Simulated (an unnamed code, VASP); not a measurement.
One calculation of AgBr, two programs

INCAR

```
SYSTEM = AgBr
  ALGO = Normal
  EDIFF = 1E-6
  ENCUT = 500
  GGA = PE
  GGA_COMPAT = .FALSE.
  ISIF = 2
  ISMEAR = 0
  LASPH = .TRUE.
  LCHARG = .FALSE.
  LREAL = .FALSE.
  LWAVE = .FALSE.
  NBANDS = 16
  NELM = 120
  PREC = Accurate
  SIGMA = 0.025
```

File KPOINTS:

```
k-points
0
G
  8 8 8
  0 0 0
```

POSCAR

```
AgBr
1.0
    0.0000000000      2.8701500000      2.8701500000
    2.8701500000      0.0000000000      2.8701500000
    2.8701500000      2.8701500000      0.0000000000
Ag Br
1 1
Direct
    0.0000000000      0.0000000000      0.0000000000
    0.5000000000      0.5000000000      0.5000000000
```

File input.yaml:

```yaml
crystal:
  lattice:
    - [0.0, 2.87015, 2.87015]
    - [2.87015, 0.0, 2.87015]
    - [2.87015, 2.87015, 0.0]
  atoms:
    - { symbol: Ag, position: [0.0, 0.0, 0.0] }
    - { symbol: Br, position: [0.5, 0.5, 0.5] }
kpoints:
  mp_grid: { grid: [8, 8, 8] }
scf:
  occupations: { method: gaussian, width: 0.025 }
hamiltonian:
  xc: pbe
  pseudopotentials: { kind: all_electron, lapw: { basis_error: 0.001 } }
output:
  forces: true
  stress: true
  eigenvalues: true
```

Alike in both runs: task single point; functional PBE; k mesh 8 × 8 × 8; occupations gaussian, width 0.025 eV; no spin polarisation.

|  | VASP | unnamed code |
| --- | --- | --- |
| version | VASP 6.6.1 | unnamed code |
| potentials or method | VASP PAW PBE potentials, release 64 (Ag, Br), cutoff 500 eV | all-electron LAPW, scalar-relativistic |

|  | VASP | unnamed code | unnamed code less VASP |
| --- | --- | --- | --- |
| gap on the k mesh at the Fermi level (eV) | 0.67 | 0.67 | +0.002 |
| least direct gap on the mesh (eV) | 2.61 | 2.61 | +0.002 |
| pressure (GPa) | 2.3 | 2.3 | +0.04 |

The unnamed code ran all-electron here, and VASP with PAW potentials.

Cost of the runs:

- unnamed code: 4.8 s of wall time on 1 thread of an Intel Xeon Platinum 8488C (Sapphire Rapids), started by `dft run input.yaml --threads 1 --pin off --max-ram 3072MiB --backend cpu --events-out ev --progress --plain --runs-dir out`.

Each run was timed once on a shared host, so it is rough. A run may also have computed things that aren't shown. The unnamed code was a development build.
